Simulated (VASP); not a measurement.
# Fe (P6_3/mmc) in VASP: a series of runs

The runs below take Fe through single point, with b88 exchange, pbe correlation, PBE.

Everything below comes from runs of VASP 6.6.1. Logs are shortened: lines on timing, memory, paths and dates and some standing lists are left out, and cuts for length are marked.

**1. The cell of the first run**

It takes space group P6_3/mmc (No. 194, hexagonal). Conventional cell: a = 2.401 Å, b = 2.401 Å, c = 3.790 Å, α = 90.00°, β = 90.00°, γ = 120.00°. Fe (site symmetry -6m2) has 12 Fe at 2.35 to 2.40 Å within 3.1 Å.

This isn't the form of Fe at room conditions, which is bcc.

**2. Single point, b88 exchange, pbe correlation, collinear spin, ferromagnetic start**

INCAR reads:

```
  ALGO = Normal
  EDIFF = 1E-6
  ENCUT = 690
  GGA = LIBXC
  GGA_COMPAT = False
  ISIF = 2
  ISMEAR = -1
  ISPIN = 2
  LASPH = True
  LCHARG = True
  LELF = True
  LIBXC1 = GGA_X_B88
  LIBXC2 = GGA_C_PBE
  LMAXMIX = 4
  LORBIT = 11
  LREAL = False
  LVHAR = True
  LWAVE = False
  MAGMOM = 3 3
  NBANDS = 27
  NELM = 200
  PREC = Accurate
  SIGMA = 0.05
```

KPOINTS reads:

```
k-points
0
Gamma
  12 12 7
```

POSCAR reads:

```
Fe
1.0
    2.4012595311      0.0000000000      0.0000000000
   -1.2006297656      2.0795517550      0.0000000000
    0.0000000000      0.0000000000      3.7900100715
Fe
2
Direct
    0.6666666667      0.3333333333      0.7500000000
    0.3333333333      0.6666666667      0.2500000000
```

Potentials or basis: VASP PAW PBE potentials, release 64 (Fe_sv).

Launch:

```bash
$ cat potpaw_PBE.64/Fe_sv/POTCAR > POTCAR
$ mpirun -np 1 vasp_std > vasp.out
```

OUTCAR:

```text
EDIFF = 1E-6
   ENCUT = 690
   GGA = LIBXC
   ISIF = 2
   ISMEAR = -1
   ISPIN = 2
   LASPH = True
   LORBIT = 11
   LREAL = False
   NELM = 200
   PREC = Accurate

 ion  position               nearest neighbor table
   1  0.667  0.333  0.750-   2 2.35   2 2.35   2 2.35   2 2.35   2 2.35   2 2.35
   2  0.333  0.667  0.250-   1 2.35   1 2.35   1 2.35   1 2.35   1 2.35   1 2.35

  LATTYP: Found a hexagonal cell.
 ALAT       =     2.4012595311
 C/A-ratio  =     1.5783425417

  Lattice vectors:

 A1 = (   2.4012595311,   0.0000000000,   0.0000000000)
 A2 = (  -1.2006297656,   2.0795517550,   0.0000000000)
 A3 = (   0.0000000000,   0.0000000000,   3.7900100715)

Analysis of symmetry for initial positions (statically):
=====================================================================
 Subroutine PRICEL returns:
 Original cell was already a primitive cell.

 Routine SETGRP: Setting up the symmetry group for a
 hexagonal supercell.

 Subroutine GETGRP returns: Found 24 space group operations
 (whereof 12 operations were pure point group operations)
 out of a pool of 24 trial point group operations.

The static configuration has the point symmetry D_3d.
 The point group associated with its full space group is D_6h.

Analysis of symmetry for dynamics (positions and initial velocities):
=====================================================================
 Subroutine PRICEL returns:
 Original cell was already a primitive cell.

 Routine SETGRP: Setting up the symmetry group for a
 hexagonal supercell.

 Subroutine GETGRP returns: Found 24 space group operations
 (whereof 12 operations were pure point group operations)
 out of a pool of 24 trial point group operations.

The dynamic configuration has the point symmetry D_3d.
 The point group associated with its full space group is D_6h.

Analysis of structural, dynamic, and magnetic symmetry:
=====================================================================
 Subroutine PRICEL returns:
 Original cell was already a primitive cell.

 Routine SETGRP: Setting up the symmetry group for a
 hexagonal supercell.

 Subroutine GETGRP returns: Found 24 space group operations
 (whereof 12 operations were pure point group operations)
 out of a pool of 24 trial point group operations.

The overall configuration has the point symmetry D_3d.
 The point group associated with its full space group is D_6h.

 Subroutine INISYM returns: Found 24 space group operations
 (whereof 12 operations are pure point group operations),
 and found     1 'primitive' translations

----------------------------------------------------------------------------------------

                                     Primitive cell

  volume of cell :      18.9256

  direct lattice vectors                    reciprocal lattice vectors
     2.401259531  0.000000000  0.000000000     0.416448113  0.240436430  0.000000000
    -1.200629766  2.079551755  0.000000000     0.000000000  0.480872860  0.000000000
     0.000000000  0.000000000  3.790010071     0.000000000  0.000000000  0.263851542

  length of vectors
     2.401259531  2.401259531  3.790010071     0.480872860  0.480872860  0.263851542

  position of ions in fractional coordinates (direct lattice)
     0.666666667  0.333333333  0.750000000
     0.333333333  0.666666667  0.250000000

  ion indices of the primitive-cell ions
   primitive index   ion index
                 1           1
                 2           2

----------------------------------------------------------------------------------------

 KPOINTS: k-points

Automatic generation of k-mesh.
 Grid dimensions read from file:
 generate k-points for:   12   12    7

 Generating k-lattice:

  Cartesian coordinates                     Fractional coordinates (reciprocal lattice)
     0.034704009  0.020036369  0.000000000     0.083333333  0.000000000  0.000000000
     0.000000000  0.040072738  0.000000000     0.000000000  0.083333333  0.000000000
     0.000000000  0.000000000  0.037693077     0.000000000  0.000000000  0.142857143

  Length of vectors
     0.040072738  0.040072738  0.037693077

  Shift w.r.t. Gamma in fractional coordinates (k-lattice)
     0.000000000  0.000000000  0.000000000

 Subroutine IBZKPT returns following result:
 ===========================================

 Found     76 irreducible k-points:

 Following reciprocal coordinates:
            Coordinates               Weight
  0.000000  0.000000  0.000000      1.000000
  0.083333  0.000000  0.000000      6.000000
  0.166667  0.000000  0.000000      6.000000
  0.250000  0.000000  0.000000      6.000000
  0.333333  0.000000  0.000000      6.000000
  0.416667  0.000000  0.000000      6.000000
[... 16 lines left out ...]
  0.250000  0.000000  0.142857     12.000000
  0.333333  0.000000  0.142857     12.000000
 [... further k-points ...]
   k-points           NKPTS =     76   k-points in BZ     NKDIM =     76   number of bands    NBANDS=     27
   number of dos      NEDOS =    301   number of ions     NIONS =      2
   total plane-waves  NPLWV =  18432
   dimension x,y,z NGX =    24 NGY =   24 NGZ =   32
   dimension x,y,z NGXF=    48 NGYF=   48 NGZF=   64
   ions per type =               2
   NGX,Y,Z   is equivalent  to a cutoff of  16.62, 16.62, 14.04 a.u.
   NGXF,Y,Z  is equivalent  to a cutoff of  33.23, 33.23, 28.07 a.u.
 SYSTEM =  unknown system
   PREC   = accura    normal or accurate (medium, high low for compatibility)
   ISTART =      0    job   : 0-new  1-cont  2-samecut
   ICHARG =      2    charge: 1-file 2-atom 10-const
   ISPIN  =      2    spin polarized calculation?
   LNONCOLLINEAR =      F non collinear calculations
   LSORBIT =      F    spin-orbit coupling
   LASPH  =      T    aspherical Exc in radial PAW
   ENCUT  =  690.0 eV  50.71 Ry    7.12 a.u.   5.14  5.14  8.12*2*pi/ulx,y,z
   NELM   =    200;   NELMIN=  2; NELMDL= -5     # of ELM steps
   EDIFF  = 0.1E-05   stopping-criterion for ELM
   LREAL  =      F    real-space projection
   EDIFFG = 0.1E-04   stopping-criterion for IOM
   NSW    =      0    number of steps for IOM
   IBRION =     -1    ionic relax: 0-MD 1-quasi-New 2-CG
   NFREE  =      0    steps in history (QN), initial steepest desc. (CG)
   ISIF   =      2    stress and relaxation
   ISYM   =      2    0-nonsym 1-usesym 2-fastsym
   POTIM  = 0.5000    time-step for ionic-motion
   TEBEG  =    0.0;   TEEND  =   0.0 temperature during run
   PSTRESS=    0.0 pullay stress
   NELECT =      32.0000    total number of electrons
   NUPDOWN=      -1.0000    fix difference up-down
   EMIN   =  10.00;   EMAX   =-10.00  energy-range for DOS
   EFERMI =   0.00;   METHOD = LEGACY
   ISMEAR =    -1;   SIGMA  =   0.05  broadening in eV -4-tet -1-fermi 0-gaus
   EFERMI_NEDOS =   21; number of points for ismear=-14 and -15
   IALGO  =     38    algorithm
   IMIX   =      4    mixing-type and parameters
     AMIX     =   0.40;   BMIX     =  1.00
     AMIX_MAG =   1.60;   BMIX_MAG =  1.00
  volume/ion in A,a.u.               =       9.46        63.86
  Fermi-wavevector in a.u.,A,eV,Ry     =   1.950331  3.685592 51.753742  3.803793
  Thomas-Fermi vector in A             =   2.977886
   LORBIT       =     11    0 simple, 1 ext, 2 COOP (PROOUT), +10 PAW based schemes
   GGA     = LIBXC    functional components
   LHFCALC =     F    Hartree Fock is set to
   AEXX    =    0.0000 exact exchange contribution
   IVDW    =     0    specifies the selected vdW correction
   LEPSILON=     F    determine dielectric tensor
   LRPA    =     F    only Hartree local field effects (RPA)
 spin polarized calculation
  energy-cutoff  :      690.00
  volume of cell :       18.93
 maximum number of plane-waves:       789
 NGX is ok and might be reduce to    24

 number of electron      32.0000030 magnetization      -0.0005995

 number of electron      32.0000030 magnetization       0.0000627

 Free energy of the ion-electron system (eV)
  ---------------------------------------------------
  ext. energy  EPLUGINS =         0.00000000
  ---------------------------------------------------
  free energy    TOTEN  =       -16.28097704 eV

  energy without entropy =      -16.26264239  energy(sigma->0) =      -16.27180972

 E-fermi :  15.2903     XC(G=0): -14.9461

 val. band max:       15.2898276028   @ k =   0.3333   0.2500   0.2857
 cond. band min:      15.3058356445   @ k =   0.4167   0.0833   0.4286
 fundamental gap:      0.0160080417
 Fermi energy:        15.2902997035

 spin component 1

 k-point     1 :       0.0000    0.0000    0.0000
  band No.  band energies     occupation
      1     -72.0722      1.00000
      2     -71.8881      1.00000
      3     -38.5221      1.00000
      4     -37.8261      1.00000
      5     -37.8261      1.00000
      6     -37.7027      1.00000
[... 19 lines left out ...]
     26      42.5239      0.00000
     27      43.4839      0.00000
[... 661 lines left out ...]
 k-point    24 :       0.3333    0.0000    0.1429
  band No.  band energies     occupation
      1     -71.9579      1.00000
      2     -71.8625      1.00000
      3     -38.3337      1.00000
      4     -38.1722      1.00000
      5     -38.1157      1.00000
      6     -37.9439      1.00000
[... 19 lines left out ...]
     26      39.5775      0.00000
     27      41.9260      0.00000

 [... further k-points ...]

 spin component 2

 k-point     1 :       0.0000    0.0000    0.0000
  band No.  band energies     occupation
      1     -72.0721      1.00000
      2     -71.8880      1.00000
      3     -38.5221      1.00000
      4     -37.8260      1.00000
      5     -37.8260      1.00000
      6     -37.7026      1.00000
[... 19 lines left out ...]
     26      42.5238      0.00000
     27      43.4840      0.00000
[... 661 lines left out ...]
 k-point    24 :       0.3333    0.0000    0.1429
  band No.  band energies     occupation
      1     -71.9578      1.00000
      2     -71.8625      1.00000
      3     -38.3337      1.00000
      4     -38.1721      1.00000
      5     -38.1156      1.00000
      6     -37.9439      1.00000
[... 19 lines left out ...]
     26      39.5775      0.00000
     27      41.9261      0.00000

 [... further k-points ...]
[... 5 lines left out ...]
  --------------------------------------------------------------------------------------
  -------------------------------------------------------------------------------------
  Total        2.6094393      2.6094393      2.9367045     -0.0000000      0.0000000     -0.0000000
  in kB      220.9065472    220.9065472    248.6117357     -0.0000000      0.0000000     -0.0000000
  external PRESSURE =     230.1416101 kB  Pullay stress =       0.0000000 kB

 VOLUME and BASIS-vectors are now :
 -----------------------------------------------------------------------------
  energy-cutoff  :      690.00
  volume of cell :       18.93
      direct lattice vectors                 reciprocal lattice vectors
     2.401259531  0.000000000  0.000000000     0.416448113  0.240436430  0.000000000
    -1.200629766  2.079551755  0.000000000     0.000000000  0.480872860  0.000000000
     0.000000000  0.000000000  3.790010071     0.000000000  0.000000000  0.263851542

 POSITION                                       TOTAL-FORCE (eV/Angst)
 -----------------------------------------------------------------------------------
      1.20063      0.69318      2.84251         0.000000     -0.000000      0.000000
     -0.00000      1.38637      0.94750        -0.000000      0.000000      0.000000
 -----------------------------------------------------------------------------------
    total drift:                               -0.000000      0.000000     -0.000000

  FREE ENERGIE OF THE ION-ELECTRON SYSTEM (eV)
  ---------------------------------------------------
  free  energy   TOTEN  =       -16.2809770445 eV

  energy  without entropy=      -16.2626423890  energy(sigma->0) =      -16.27180972

 total charge

# of ion       s       p       d       tot
------------------------------------------
    1        2.222   6.070   5.583  13.875
    2        2.222   6.070   5.583  13.875
--------------------------------------------------
tot          4.444  12.140  11.166  27.750

 magnetization (x)

# of ion       s       p       d       tot
------------------------------------------
    1       -0.000   0.000   0.000   0.000
    2       -0.000   0.000   0.000   0.000
--------------------------------------------------
tot         -0.000   0.000   0.000   0.000
```

Run time: 1.7 min. Hardware: 1 thread of Intel Xeon Platinum 8259CL at 2.50GHz (Skylake/Cascade Lake), shared host; peak memory 0.21 GiB.

Results:

```
Free energy                                           : -16.2810 eV
Pressure                                              : 23.0 GPa
Band gap on the k mesh                                : zero (filled and empty bands overlap)
Net moment                                            : 0.00 μB per cell
Valence electrons inside the program's atomic spheres : Fe 13.88
```

Caveat: the cell stands under pressure; the moments typed at the start vanished in this run; the PAW data sets were made with another functional, which shifts forces and pressure a little.

**3. Single point, PBE, collinear spin, ferromagnetic start**

This run uses another cell than the first one, of 9.86 Å³/atom.

INCAR reads:

```
SYSTEM = Fe
PREC = Accurate
ENCUT = 690
EDIFF = 1E-6
ISMEAR = 0
SIGMA = 0.022
LREAL = .FALSE.
LASPH = .TRUE.
NELM = 200
ALGO = Normal
ISIF = 2
LWAVE = .FALSE.
LCHARG = .TRUE.
ISPIN = 2
MAGMOM = 3 3
LORBIT = 11
LMAXMIX = 4
GGA = PE
LELF = .TRUE.
LVHAR = .TRUE.
NBANDS = 27
GGA_COMPAT = .FALSE.
```

KPOINTS reads:

```
regular mesh
0
G
  12 12 7
  0 0 0
```

POSCAR reads:

```
Fe
1.0
    2.4341575853      0.0000000000      0.0000000000
   -1.2170787927      2.1080423057      0.0000000000
    0.0000000000      0.0000000000      3.8419344700
Fe
2
Direct
    0.6666666667      0.3333333333      0.7500000000
    0.3333333333      0.6666666667      0.2500000000
```

Potentials or basis: VASP PAW PBE potentials, release 64 (Fe_sv).

Launch:

```bash
$ cat potpaw_PBE.64/Fe_sv/POTCAR > POTCAR
$ mpirun -np 1 vasp_std > vasp.out
```

Run time: 2.5 min. Hardware: 1 thread of AMD EPYC 7R13 (Zen 3), shared host; peak memory 0.19 GiB.

Results (log left out):

```
Free energy                                           : -16.5503 eV
Pressure                                              : 8.5 GPa
Band gap on the k mesh                                : zero (filled and empty bands overlap)
Net moment                                            : 0.00 μB per cell
Valence electrons inside the program's atomic spheres : Fe 13.83
```

Stress tensor (GPa, compression positive):
```
 7.78  0.00  0.00
 0.00  7.78  0.00
 0.00  0.00 10.04
```

Levels at points of the mesh, in eV from the Fermi level:
Spin up:
```tsv
k point	band 14	band 15	band 16	band 17	band 18	band 19
(0.00, 0.00, 0.00)	-1.28	-1.28	-0.93	-0.93	0.41	0.72
(0.50, 0.00, 0.00)	-1.64	-1.15	0.83	1.07	1.12	2.74
```
Spin down:
```
           k point  band 12  band 13  band 14  band 15  band 16  band 17  band 18  band 19  band 20  band 21
(0.00, 0.00, 0.00)    -1.78    -1.63    -1.28    -1.28    -0.93    -0.93     0.41     0.72     0.72     9.08
(0.50, 0.00, 0.00)    -2.24    -2.11    -1.64    -1.15     0.83     1.07     1.12     2.74     4.94    11.47
```

Caveat: the cell stands under pressure; the moments typed at the start vanished in this run.

The gap in the log of VASP goes by the Fermi energy; the results here count the filled bands.